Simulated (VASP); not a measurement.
# Hf3H4 (P6mm) in VASP: single point with PBE

Aim: the single point of Hf3H4 with PBE.

All numbers are computed with VASP 6.6.1; they aren't measurements. Logs are shortened: lines on timing, memory, paths and dates and some standing lists are left out, and cuts for length are marked.

**1. The cell of the first run**

It takes space group P6mm (No. 183, hexagonal). Conventional cell: a = 4.661 Å, b = 4.661 Å, c = 5.306 Å, α = 90.00°, β = 90.00°, γ = 120.00°. Within 3.7 Å of Hf (site symmetry 6mm) lie 12 H at 2.80 to 3.18 Å and 6 Hf at 3.07 Å. Hf (site symmetry 3m) has 2 H at 2.12 to 2.27 Å and 3 Hf at 2.69 Å within 2.8 Å. H (site symmetry 3m) has 1 H at 0.91 Å within 1.2 Å. H (site symmetry 3m) has 1 H at 0.91 Å within 1.2 Å.

The cell was generated, and may not be a known phase.

**2. Single point, PBE**

Input file INCAR:

```
PREC = Accurate ; ENCUT = 500
EDIFF = 1E-6 ; ISMEAR = 0
SIGMA = 0.2 ; LREAL = F
LASPH = T ; NELM = 120
ALGO = Normal ; ISIF = 2
LWAVE = F ; LCHARG = F
GGA = PE ; NBANDS = 26
GGA_COMPAT = F
```

Input file KPOINTS:

```
regular mesh
0
Gamma
  4 4 3
```

Input file POSCAR:

```
Hf3H4
1.0
    4.6614962280      0.0000000027      0.0000000000
   -2.3307481163      4.0369741518      0.0000000000
    0.0000000000      0.0000000000      5.3058009597
Hf H
3 4
Direct
    0.0000000000      0.0000000000     -0.0178182511
    0.3333333333      0.6666666667      0.2617493471
    0.6666666667      0.3333333333      0.2617493471
    0.3333333333      0.6666666667      0.6612229152
    0.6666666667      0.3333333333      0.6612229152
    0.3333333333      0.6666666667      0.8332246332
    0.6666666667      0.3333333333      0.8332246332
```

Potentials or basis: VASP PAW PBE potentials, release 64 (Hf_pv, H).

Command:

```console
> cat potpaw_PBE.64/Hf_pv/POTCAR potpaw_PBE.64/H/POTCAR > POTCAR
> mpirun -np 1 vasp_std > vasp.out
```

OUTCAR:

```text
PREC = Accurate
   ENCUT = 500
   EDIFF = 1E-6
   ISMEAR = 0
   LREAL = F
   LASPH = T
   NELM = 120
   ISIF = 2
   GGA = PE

 ion  position               nearest neighbor table
   1  0.000  0.000  0.982-   2 3.07   3 3.07   3 3.07   2 3.07   3 3.07   2 3.07
   2  0.333  0.667  0.262-   4 2.12   6 2.27   3 2.69   3 2.69   3 2.69   1 3.07   1 3.07   1 3.07

   3  0.667  0.333  0.262-   5 2.12   7 2.27   2 2.69   2 2.69   2 2.69   1 3.07   1 3.07   1 3.07

   4  0.333  0.667  0.661-   2 2.12
   5  0.667  0.333  0.661-   3 2.12
   6  0.333  0.667  0.833-   2 2.27
   7  0.667  0.333  0.833-   3 2.27

  LATTYP: Found a hexagonal cell.
 ALAT       =     4.6614962280
 C/A-ratio  =     1.1382184389

  Lattice vectors:

 A1 = (   4.6614962280,   0.0000000027,   0.0000000000)
 A2 = (  -2.3307481163,   4.0369741518,   0.0000000000)
 A3 = (   0.0000000000,   0.0000000000,   5.3058009597)

Analysis of symmetry for initial positions (statically):
=====================================================================
 Subroutine PRICEL returns:
 Original cell was already a primitive cell.

 Routine SETGRP: Setting up the symmetry group for a
 hexagonal supercell.

 Subroutine GETGRP returns: Found 12 space group operations
 (whereof 12 operations were pure point group operations)
 out of a pool of 24 trial point group operations.

The static configuration has the point symmetry C_6v.

Analysis of symmetry for dynamics (positions and initial velocities):
=====================================================================
 Subroutine PRICEL returns:
 Original cell was already a primitive cell.

 Routine SETGRP: Setting up the symmetry group for a
 hexagonal supercell.

 Subroutine GETGRP returns: Found 12 space group operations
 (whereof 12 operations were pure point group operations)
 out of a pool of 24 trial point group operations.

The dynamic configuration has the point symmetry C_6v.

 Subroutine INISYM returns: Found 12 space group operations
 (whereof 12 operations are pure point group operations),
 and found     1 'primitive' translations

----------------------------------------------------------------------------------------

                                     Primitive cell

  volume of cell :      99.8464

  direct lattice vectors                    reciprocal lattice vectors
     4.661496228  0.000000003  0.000000000     0.214523396  0.123855140  0.000000000
    -2.330748116  4.036974152  0.000000000    -0.000000000  0.247710281  0.000000000
     0.000000000  0.000000000  5.305800960     0.000000000  0.000000000  0.188472958

  length of vectors
     4.661496228  4.661496228  5.305800960     0.247710281  0.247710281  0.188472958

  position of ions in fractional coordinates (direct lattice)
     0.000000000  0.000000000  0.982181749
     0.333333333  0.666666667  0.261749347
     0.666666667  0.333333333  0.261749347
     0.333333333  0.666666667  0.661222915
     0.666666667  0.333333333  0.661222915
     0.333333333  0.666666667  0.833224633
     0.666666667  0.333333333  0.833224633

  ion indices of the primitive-cell ions
   primitive index   ion index
                 1           1
                 2           2
                 3           3
                 4           4
                 5           5
                 6           6
                 7           7

----------------------------------------------------------------------------------------

 KPOINTS: regular mesh

Automatic generation of k-mesh.
 Grid dimensions read from file:
 generate k-points for:    4    4    3

 Generating k-lattice:

  Cartesian coordinates                     Fractional coordinates (reciprocal lattice)
     0.053630849  0.030963785  0.000000000     0.250000000  0.000000000  0.000000000
    -0.000000000  0.061927570  0.000000000     0.000000000  0.250000000  0.000000000
     0.000000000  0.000000000  0.062824319     0.000000000  0.000000000  0.333333333

  Length of vectors
     0.061927570  0.061927570  0.062824319

  Shift w.r.t. Gamma in fractional coordinates (k-lattice)
     0.000000000  0.000000000  0.000000000

 Subroutine IBZKPT returns following result:
 ===========================================

 Found      8 irreducible k-points:

 Following reciprocal coordinates:
            Coordinates               Weight
  0.000000  0.000000  0.000000      1.000000
  0.250000  0.000000  0.000000      6.000000
  0.500000  0.000000  0.000000      3.000000
  0.250000  0.250000  0.000000      6.000000
  0.000000  0.000000  0.333333      2.000000
  0.250000  0.000000  0.333333     12.000000
  0.500000  0.000000  0.333333      6.000000
  0.250000  0.250000  0.333333     12.000000
   k-points           NKPTS =      8   k-points in BZ     NKDIM =      8   number of bands    NBANDS=     26
   number of dos      NEDOS =    301   number of ions     NIONS =      7
   total plane-waves  NPLWV =  51840
   dimension x,y,z NGX =    36 NGY =   36 NGZ =   40
   dimension x,y,z NGXF=    72 NGYF=   72 NGZF=   80
   ions per type =               3   4
   NGX,Y,Z   is equivalent  to a cutoff of  12.84, 12.84, 12.53 a.u.
   NGXF,Y,Z  is equivalent  to a cutoff of  25.68, 25.68, 25.07 a.u.
 SYSTEM =  unknown system
   PREC   = accura    normal or accurate (medium, high low for compatibility)
   ISTART =      0    job   : 0-new  1-cont  2-samecut
   ICHARG =      2    charge: 1-file 2-atom 10-const
   ISPIN  =      1    spin polarized calculation?
   LNONCOLLINEAR =      F non collinear calculations
   LSORBIT =      F    spin-orbit coupling
   LASPH  =      T    aspherical Exc in radial PAW
   ENCUT  =  500.0 eV  36.75 Ry    6.06 a.u.   8.50  8.50  9.67*2*pi/ulx,y,z
   NELM   =    120;   NELMIN=  2; NELMDL= -5     # of ELM steps
   EDIFF  = 0.1E-05   stopping-criterion for ELM
   LREAL  =      F    real-space projection
   EDIFFG = 0.1E-04   stopping-criterion for IOM
   NSW    =      0    number of steps for IOM
   IBRION =     -1    ionic relax: 0-MD 1-quasi-New 2-CG
   NFREE  =      0    steps in history (QN), initial steepest desc. (CG)
   ISIF   =      2    stress and relaxation
   ISYM   =      2    0-nonsym 1-usesym 2-fastsym
   POTIM  = 0.5000    time-step for ionic-motion
   TEBEG  =    0.0;   TEEND  =   0.0 temperature during run
   PSTRESS=    0.0 pullay stress
   NELECT =      34.0000    total number of electrons
   NUPDOWN=      -1.0000    fix difference up-down
   EMIN   =  10.00;   EMAX   =-10.00  energy-range for DOS
   EFERMI =   0.00;   METHOD = LEGACY
   ISMEAR =     0;   SIGMA  =   0.20  broadening in eV -4-tet -1-fermi 0-gaus
   EFERMI_NEDOS =   21; number of points for ismear=-14 and -15
   IALGO  =     38    algorithm
   IMIX   =      4    mixing-type and parameters
     AMIX     =   0.40;   BMIX     =  1.00
     AMIX_MAG =   1.60;   BMIX_MAG =  1.00
  volume/ion in A,a.u.               =      14.26        96.26
  Fermi-wavevector in a.u.,A,eV,Ry     =   1.143204  2.160342 17.781662  1.306915
  Thomas-Fermi vector in A             =   2.279900
   LORBIT       =      0    0 simple, 1 ext, 2 COOP (PROOUT), +10 PAW based schemes
   GGA     = PE    functional components
   LHFCALC =     F    Hartree Fock is set to
   AEXX    =    0.0000 exact exchange contribution
   IVDW    =     0    specifies the selected vdW correction
   LEPSILON=     F    determine dielectric tensor
   LRPA    =     F    only Hartree local field effects (RPA)
 non-spin polarized calculation
 Gauss-broadening in eV      SIGMA  =   0.20
  energy-cutoff  :      500.00
  volume of cell :       99.85
 maximum number of plane-waves:      2552
 NGX is ok and might be reduce to    36

 number of electron      34.0000000 magnetization

 Free energy of the ion-electron system (eV)
  ---------------------------------------------------
  ext. energy  EPLUGINS =         0.00000000
  ---------------------------------------------------
  free energy    TOTEN  =       -38.42063350 eV

  energy without entropy =      -38.34955019  energy(sigma->0) =      -38.38509185

 E-fermi :   2.8550     XC(G=0):  -9.8311

 val. band max:        2.8374149559   @ k =   0.2500   0.2500   0.0000
 cond. band min:       3.0030143647   @ k =   0.2500   0.0000   0.3333
 fundamental gap:      0.1655994088
 Fermi energy:         2.8550026624

 k-point     1 :       0.0000    0.0000    0.0000
  band No.  band energies     occupation
      1     -28.3591      2.00000
      2     -28.2795      2.00000
      3     -28.2795      2.00000
      4     -27.7498      2.00000
      5     -27.7498      2.00000
      6     -27.3174      2.00000
[... 18 lines left out ...]
     25       6.0291      0.00000
     26       6.9065      0.00000

 k-point     2 :       0.2500    0.0000    0.0000
  band No.  band energies     occupation
      1     -28.3701      2.00000
      2     -28.3171      2.00000
      3     -28.3041      2.00000
      4     -27.7517      2.00000
      5     -27.6051      2.00000
      6     -27.2631      2.00000
[... 18 lines left out ...]
     25       6.6928      0.00000
     26       7.1790      0.00000

 k-point     3 :       0.5000    0.0000    0.0000
  band No.  band energies     occupation
      1     -28.3849      2.00000
      2     -28.3528      2.00000
      3     -28.3028      2.00000
      4     -27.7532      2.00000
      5     -27.4503      2.00000
      6     -27.1852      2.00000
[... 18 lines left out ...]
     25       6.3025      0.00000
     26       6.7586      0.00000

 k-point     4 :       0.2500    0.2500    0.0000
  band No.  band energies     occupation
      1     -28.4041      2.00000
      2     -28.3111      2.00000
      3     -28.3107      2.00000
      4     -27.8105      2.00000
      5     -27.3641      2.00000
      6     -27.1923      2.00000
[... 18 lines left out ...]
     25       6.5359      0.00000
     26       7.0647      0.00000

 k-point     5 :       0.0000    0.0000    0.3333
  band No.  band energies     occupation
      1     -28.3588      2.00000
      2     -28.2793      2.00000
      3     -28.2793      2.00000
      4     -27.7498      2.00000
      5     -27.7498      2.00000
      6     -27.3211      2.00000
[... 18 lines left out ...]
     25       6.3193      0.00000
     26       6.3193      0.00000

 k-point     6 :       0.2500    0.0000    0.3333
  band No.  band energies     occupation
      1     -28.3706      2.00000
      2     -28.3165      2.00000
      3     -28.3042      2.00000
      4     -27.7521      2.00000
      5     -27.6053      2.00000
      6     -27.2655      2.00000
[... 18 lines left out ...]
     25       6.4471      0.00000
     26       6.7072      0.00000

 k-point     7 :       0.5000    0.0000    0.3333
  band No.  band energies     occupation
      1     -28.3861      2.00000
      2     -28.3520      2.00000
      3     -28.3038      2.00000
      4     -27.7540      2.00000
      5     -27.4493      2.00000
      6     -27.1863      2.00000
[... 18 lines left out ...]
     25       6.1923      0.00000
     26       6.9864      0.00000

 k-point     8 :       0.2500    0.2500    0.3333
  band No.  band energies     occupation
      1     -28.4057      2.00000
      2     -28.3110      2.00000
      3     -28.3109      2.00000
      4     -27.8097      2.00000
      5     -27.3646      2.00000
      6     -27.1937      2.00000
[... 18 lines left out ...]
     25       5.7963      0.00000
     26       6.9769      0.00000

------------------------ aborting loop because EDIFF is reached ----------------------------------------

  FORCE on cell =-STRESS in cart. coord.  units (eV):
  Direction    XX          YY          ZZ          XY          YZ          ZX
  --------------------------------------------------------------------------------------
  -------------------------------------------------------------------------------------
  Total       -0.2954242     -0.2954242      0.0153339     -0.0000000     -0.0000000      0.0000000
  in kB       -4.7405030     -4.7405030      0.2460539     -0.0000000     -0.0000000      0.0000000
  external PRESSURE =      -3.0783174 kB  Pullay stress =       0.0000000 kB

 VOLUME and BASIS-vectors are now :
 -----------------------------------------------------------------------------
  energy-cutoff  :      500.00
  volume of cell :       99.85
      direct lattice vectors                 reciprocal lattice vectors
     4.661496228  0.000000003  0.000000000     0.214523396  0.123855140  0.000000000
    -2.330748116  4.036974152  0.000000000    -0.000000000  0.247710281  0.000000000
     0.000000000  0.000000000  5.305800960     0.000000000  0.000000000  0.188472958

 POSITION                                       TOTAL-FORCE (eV/Angst)
 -----------------------------------------------------------------------------------
      0.00000      0.00000      5.21126         0.000000      0.000000      0.006061
     -0.00000      2.69132      1.38879        -0.000000     -0.000000     -0.008515
      2.33075      1.34566      1.38879         0.000000      0.000000     -0.008515
     -0.00000      2.69132      3.50832         0.000000      0.000000     -0.025610
      2.33075      1.34566      3.50832        -0.000000      0.000000     -0.025610
     -0.00000      2.69132      4.42092         0.000000     -0.000000      0.031095
      2.33075      1.34566      4.42092        -0.000000      0.000000      0.031095
 -----------------------------------------------------------------------------------
    total drift:                                0.000000      0.000000      0.000148

  FREE ENERGIE OF THE ION-ELECTRON SYSTEM (eV)
  ---------------------------------------------------
  free  energy   TOTEN  =       -38.4206335045 eV

  energy  without entropy=      -38.3495501903  energy(sigma->0) =      -38.38509185
```

Wall time 28 s (1 thread of Intel Xeon 8481C, shared host); peak memory 0.22 GiB.

Results:

```
Free energy            : -38.4206 eV
Pressure               : -0.3 GPa
Largest force          : 0.031 eV/Å
Band gap on the k mesh : zero (bands 17 and 18 overlap by 0.36 eV)
```

Forces on the atoms (eV/Å):
```
Hf   0.000  0.000  0.006
Hf   0.000  0.000 -0.009
Hf   0.000  0.000 -0.009
H    0.000  0.000 -0.026
H    0.000  0.000 -0.026
H    0.000  0.000  0.031
H    0.000  0.000  0.031
```

Levels at points of the mesh, in eV from the Fermi level:
```csv
k point,band 13,band 14,band 15,band 16,band 17,band 18,band 19,band 20,band 21,band 22
"(0.00, 0.00, 0.00)",-1.60,-1.08,-1.08,-0.50,-0.50,1.45,1.45,2.21,2.51,2.51
"(0.50, 0.00, 0.00)",-2.05,-1.59,-0.80,-0.73,-0.08,0.21,1.03,1.89,1.97,2.52
```

Caveat: the k points lie up to 0.39 Å⁻¹ apart; spin-orbit coupling is left out, which moves the levels of the heavy elements.

The gap in the log of VASP goes by the Fermi energy; the results here count the filled bands.